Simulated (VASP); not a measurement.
Here is a VASP 6.6.1 calculation.

File INCAR:

```
PREC = Accurate
ENCUT = 500
EDIFF = 1E-6
ISMEAR = 0
SIGMA = 0.05
LREAL = False
LASPH = True
NELM = 120
ALGO = Normal
ISIF = 2
LWAVE = False
LCHARG = False
GGA = PS
NBANDS = 15
GGA_COMPAT = False
```

Contents of KPOINTS:

```
regular mesh
0
Gamma
  4 4 4
```

Contents of POSCAR:

```
CsCl
1.0
    0.0000000000      3.8293278372      3.8293278372
    3.8293278372      0.0000000000      3.8293278372
    3.8293278372      3.8293278372      0.0000000000
Cs Cl
1 1
Direct
    0.0000000000      0.0000000000      0.0000000000
    0.2500000000      0.2500000000      0.2500000000
```

Potentials or basis: VASP PAW PBE potentials, release 64 (Cs_sv, Cl).

Launch:

```sh
$ cat potpaw_PBE.64/Cs_sv/POTCAR potpaw_PBE.64/Cl/POTCAR > POTCAR
$ mpirun -np 1 vasp_std > vasp.out
```

Question: What does it give for the band gap on the k mesh?

Answer: 4.48 eV (least direct gap 4.76 eV).

Question: Predict the pressure.

Answer: 0.0 GPa.

Caveat: the PAW data sets were made with another functional, which shifts forces and pressure a little; spin-orbit coupling is left out, which moves the levels of the heavy elements. A k mesh can miss the band edges.

The PBEsol single point behind this (2 atoms in its input) took 13 s of wall time on one MPI rank of Intel Xeon Platinum 8488C (Sapphire Rapids). The host was shared with other jobs.
